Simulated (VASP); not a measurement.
# RaS (Immm) in VASP: single point with HSE06

Aim: the single point of RaS with HSE06.

Program: VASP 6.6.1. These are calculated values, not measurements. Logs are shortened: lines on timing, memory, paths and dates and some standing lists are left out, and cuts for length are marked.

**1. The cell of the first run**

Symmetry: Immm, No. 71, orthorhombic system. The conventional cell has a = 4.620 Å, b = 4.713 Å, c = 6.600 Å, α = 90.00°, β = 90.00°, γ = 90.00°. Ra (site symmetry mmm) has 6 S at 3.30 Å within 4.3 Å. S (site symmetry mmm) has 6 Ra at 3.30 Å within 4.3 Å.

**2. Single point, HSE06**

Contents of POSCAR:

```
RaS
1.0
    0.0329993212      3.2999321160      3.2999321160
    3.3329314372      0.0000000000      3.3329314372
    3.2999321160      3.2999321160      0.0329993212
Ra S
1 1
Direct
    0.5000000000      0.5000000000      0.5000000000
    0.0000000000      0.0000000000      0.0000000000
```

Contents of INCAR.step1:

```
SYSTEM = RaS
PREC = Accurate
ENCUT = 400
EDIFF = 1E-5
ISMEAR = 0
SIGMA = 0.05
LREAL = .False.
LASPH = .True.
NELM = 120
ALGO = Normal
ISIF = 2
LWAVE = .True.
LCHARG = .False.
GGA = PE
NBANDS = 15
GGA_COMPAT = .False.
```

Contents of INCAR.step2:

```
SYSTEM = RaS
PREC = Accurate
ENCUT = 400
EDIFF = 1E-6
ISMEAR = 0
SIGMA = 0.05
LREAL = .False.
LASPH = .True.
NELM = 120
ALGO = Normal
ISIF = 2
LWAVE = .False.
LCHARG = .False.
GGA = PE
LHFCALC = .True.
HFSCREEN = 0.2079
PRECFOCK = Normal
ISTART = 1
NBANDS = 15
GGA_COMPAT = .False.
```

Contents of KPOINTS:

```
regular mesh
0
Gamma
  4 4 4
  0 0 0
```

Potentials or basis: VASP PAW PBE potentials, release 64 (Ra_sv, S).

Run with:

```console
$ cat potpaw_PBE.64/Ra_sv/POTCAR potpaw_PBE.64/S/POTCAR > POTCAR
$ cp INCAR.step1 INCAR
$ mpirun -np 1 vasp_std > vasp.out
$ cp INCAR.step2 INCAR
$ mpirun -np 1 vasp_std > vasp.out
```

OUTCAR:

```text
SYSTEM = RaS
   PREC = Accurate
   ENCUT = 400
   EDIFF = 1E-6
   ISMEAR = 0
   LREAL = .False.
   LASPH = .True.
   NELM = 120
   ISIF = 2
   GGA = PE
   LHFCALC = .True.
   HFSCREEN = 0.2079
   PRECFOCK = Normal
   ISTART = 1

 ion  position               nearest neighbor table
   1  0.500  0.500  0.500-
   2  0.000  0.000  0.000-

  LATTYP: Found a body centered orthorhombic cell.
 ALAT       =     4.6201406658
 B/A-ratio  =     1.0202020202
 C/A-ratio  =     1.4284985479

  Lattice vectors:

 A1 = (   0.0329993212,  -3.2999321160,   3.2999321160)
 A2 = (  -0.0329993212,  -3.2999321160,  -3.2999321160)
 A3 = (   3.2999321160,   3.2999321160,   0.0329993212)

Analysis of symmetry for initial positions (statically):
=====================================================================
 Subroutine PRICEL returns:
 Original cell was already a primitive cell.

 Routine SETGRP: Setting up the symmetry group for a
 body centered orthorhombic supercell.

 Subroutine GETGRP returns: Found  8 space group operations
 (whereof  8 operations were pure point group operations)
 out of a pool of  8 trial point group operations.

The static configuration has the point symmetry D_2h.

Analysis of symmetry for dynamics (positions and initial velocities):
=====================================================================
 Subroutine PRICEL returns:
 Original cell was already a primitive cell.

 Routine SETGRP: Setting up the symmetry group for a
 body centered orthorhombic supercell.

 Subroutine GETGRP returns: Found  8 space group operations
 (whereof  8 operations were pure point group operations)
 out of a pool of  8 trial point group operations.

The dynamic configuration has the point symmetry D_2h.

 Subroutine INISYM returns: Found  8 space group operations
 (whereof  8 operations are pure point group operations),
 and found     1 'primitive' translations

----------------------------------------------------------------------------------------

                                     Primitive cell

  volume of cell :      71.8624

  direct lattice vectors                    reciprocal lattice vectors
     0.032999321  3.299932116  3.299932116    -0.153048756  0.151518268  0.153048756
     3.332931437  0.000000000  3.332931437     0.150018088 -0.151518268  0.150018088
     3.299932116  3.299932116  0.032999321     0.153048756  0.151518268 -0.153048756

  length of vectors
[... 92 lines left out ...]
   IALGO  =     38    algorithm
   IMIX   =      1    mixing-type and parameters
     AMIX     =   0.40;   BMIX     =  1.00
     AMIX_MAG =   1.60;   BMIX_MAG =  1.00
  volume/ion in A,a.u.               =      35.93       242.48
  Fermi-wavevector in a.u.,A,eV,Ry     =   0.992234  1.875051 13.395333  0.984529
  Thomas-Fermi vector in A             =   2.124032
   LORBIT       =      0    0 simple, 1 ext, 2 COOP (PROOUT), +10 PAW based schemes
   GGA     = PE    functional components
   LHFCALC =     T    Hartree Fock is set to
   PRECFOCK=normal    Normal, Fast or Accurate (Low or Medium for compatibility)
   ENCUT4O =  -1.0   cutoff for four orbital integrals eV
   NKREDX  =     1    reduce k-point grid by
   NKREDY  =     1    reduce k-point grid by
   NKREDZ  =     1    reduce k-point grid by
   AEXX    =    0.2500 exact exchange contribution
   HFSCREEN=    0.2079 screening length (either q_TF or 0.3 A-1)
   HFSCREENC=   0.2079 screening length for correlation (either q_TF or 0.3 A-1)
   ENCUTFOCK=  -1.0 apply spherical cutoff to Coloumb kernel
   IVDW    =     0    specifies the selected vdW correction
   LEPSILON=     F    determine dielectric tensor
   LRPA    =     F    only Hartree local field effects (RPA)
 non-spin polarized calculation
 Gauss-broadening in eV      SIGMA  =   0.05
  energy-cutoff  :      400.00
  volume of cell :       71.86
 maximum number of plane-waves:      1316
  NGX = 24; NGY = 24; NGZ = 24

 number of electron      15.9999999 magnetization

 Free energy of the ion-electron system (eV)
  ---------------------------------------------------
  ext. energy  EPLUGINS =         0.00000000
  ---------------------------------------------------
  free energy    TOTEN  =       -10.74337353 eV

  energy without entropy =      -10.74337353  energy(sigma->0) =      -10.74337353

 E-fermi :   1.7281     XC(G=0):  -7.1792

 val. band max:        1.5072675627   @ k =   0.5000   0.0000   0.5000
 cond. band min:       4.8151614664   @ k =   0.5000   0.0000   0.5000
 fundamental gap:      3.3078939037
 Fermi energy:         1.7280666625

 k-point     1 :       0.0000    0.0000    0.0000
  band No.  band energies     occupation
      1     -28.0621      2.00000
      2      -9.7677      2.00000
      3      -8.6086      2.00000
      4      -8.6036      2.00000
      5      -8.5977      2.00000
      6       1.4676      2.00000
      7       1.4851      2.00000
      8       1.5057      2.00000
      9       5.3565      0.00000
     10       6.6821      0.00000
     11       6.7745      0.00000
     12       6.8668      0.00000
     13       7.9291      0.00000
     14       7.9299      0.00000
[... 293 lines left out ...]
      2      -9.6480      2.00000
      3      -9.2491      2.00000
      4      -8.8733      2.00000
      5      -8.8468      2.00000
      6       1.3259      2.00000
      7       1.4698      2.00000
      8       1.5073      2.00000
      9       4.8152      0.00000
     10       8.2614      0.00000
     11       9.3078      0.00000
     12      10.3644      0.00000
     13      10.3841      0.00000
     14      11.1966      0.00000
     15      11.2321      0.00000

------------------------ aborting loop because EDIFF is reached ----------------------------------------

  FORCE on cell =-STRESS in cart. coord.  units (eV):
  Direction    XX          YY          ZZ          XY          YZ          ZX
  --------------------------------------------------------------------------------------
  -------------------------------------------------------------------------------------
  Total       -0.0572049     -0.0600945     -0.0572049      0.0000000      0.0000000     -0.1542429
  in kB       -1.2753874     -1.3398120     -1.2753874      0.0000000      0.0000000     -3.4388581
  external PRESSURE =      -1.2968623 kB  Pullay stress =       0.0000000 kB

 VOLUME and BASIS-vectors are now :
 -----------------------------------------------------------------------------
  energy-cutoff  :      400.00
  volume of cell :       71.86
      direct lattice vectors                 reciprocal lattice vectors
     0.032999321  3.299932116  3.299932116    -0.153048756  0.151518268  0.153048756
     3.332931437  0.000000000  3.332931437     0.150018088 -0.151518268  0.150018088
     3.299932116  3.299932116  0.032999321     0.153048756  0.151518268 -0.153048756

 POSITION                                       TOTAL-FORCE (eV/Angst)
 -----------------------------------------------------------------------------------
      3.33293      3.29993      3.33293         0.000000      0.000000     -0.000000
      0.00000      0.00000      0.00000         0.000000      0.000000      0.000000
 -----------------------------------------------------------------------------------
    total drift:                               -0.000001     -0.000000     -0.000000

  FREE ENERGIE OF THE ION-ELECTRON SYSTEM (eV)
  ---------------------------------------------------
  free  energy   TOTEN  =       -10.7433735250 eV

  energy  without entropy=      -10.7433735250  energy(sigma->0) =      -10.74337353
```

OUTCAR.step1:

```text
SYSTEM = RaS
   PREC = Accurate
   ENCUT = 400
   EDIFF = 1E-5
   ISMEAR = 0
   LREAL = .False.
   LASPH = .True.
[... 538 lines left out ...]
      3.33293      3.29993      3.33293        -0.000000      0.000000      0.000000
      0.00000      0.00000      0.00000         0.000000      0.000000     -0.000000
 -----------------------------------------------------------------------------------
    total drift:                               -0.000000      0.000000      0.000000

  FREE ENERGIE OF THE ION-ELECTRON SYSTEM (eV)
  ---------------------------------------------------
  free  energy   TOTEN  =        -9.3574287785 eV

  energy  without entropy=       -9.3574287785  energy(sigma->0) =       -9.35742878
```

It took 19 min on 1 thread of Intel Xeon 8259CL, shared host; peak memory 0.29 GiB.

Results:

```yaml
Free_energy: -10.7434 eV
Pressure: -0.1 GPa
Band_gap_on_the_k_mesh: 3.31 eV
```

Levels at points of the mesh, in eV from the valence-band top:
```csv
k point,band 4,band 5,band 6,band 7,band 8,band 9,band 10,band 11,band 12,band 13
"(0.00, 0.00, 0.00)",-10.11,-10.11,-0.04,-0.02,0.00,3.85,5.17,5.27,5.36,6.42
"(0.50, 0.00, 0.00)",-10.15,-9.07,-1.93,-1.01,-0.96,6.54,6.79,8.04,8.21,8.99
"(0.00, 0.50, 0.00)",-10.14,-9.03,-1.94,-0.96,-0.91,6.52,6.74,7.96,8.12,9.00
"(0.50, 0.50, 0.00)",-10.37,-10.37,-0.18,-0.02,-0.02,3.31,6.75,7.79,8.85,8.88
"(0.50, 0.00, 0.50)",-10.38,-10.35,-0.18,-0.04,0.00,3.31,6.75,7.80,8.86,8.88
```

Caveat: the PAW data sets were made with another functional, which shifts forces and pressure a little; spin-orbit coupling is left out, which moves the levels of the heavy elements. A k mesh can miss the band edges.
